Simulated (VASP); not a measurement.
Here is a VASP 6.6.1 calculation.

Contents of INCAR:

```
PREC = Accurate
ENCUT = 500
EDIFF = 1E-6
ISMEAR = 1
SIGMA = 0.001
LREAL = False
LASPH = True
NELM = 120
ALGO = Normal
ISIF = 2
LWAVE = False
LCHARG = False
GGA = PE
NBANDS = 28
GGA_COMPAT = False
```

KPOINTS

```
Automatic mesh
0
Gamma
  4 4 4
```

POSCAR

```
SnGeTe2
1.0
    4.3714398914      0.0000000000      0.0000000000
    0.0000000000      4.3714398914      0.0000000000
    0.0000000000      0.0000000000      6.1887558691
Ge Te Sn
1 2 1
Direct
    0.0000000000      0.0000000000      0.0000000000
    0.0000000000      0.0000000000      0.5000000000
    0.5000000000      0.5000000000      0.0000000000
    0.5000000000      0.5000000000      0.5000000000
```

Potentials or basis: VASP PAW PBE potentials, release 64 (Ge_d, Te, Sn_d).

Command:

```bash
$ cat potpaw_PBE.64/Ge_d/POTCAR potpaw_PBE.64/Te/POTCAR potpaw_PBE.64/Sn_d/POTCAR > POTCAR
$ mpirun -np 1 vasp_std > vasp.out
```

Problem. Predict the pressure.

Solution. 0.7 GPa.

Problem. Predict the band gap on the k mesh.

Solution. 0.04 eV.

Stress tensor (GPa, compression positive):
```
0.61 0.00 0.00
0.00 0.61 0.00
0.00 0.00 0.86
```

Caveat: spin-orbit coupling is left out, which moves the levels of the heavy elements. A k mesh can miss the band edges.

Timing: the PBE single point behind this (4 atoms in its input) took 40 s (wall time) on one MPI rank of Intel Xeon 8481C. The host was shared, so the time is rough.
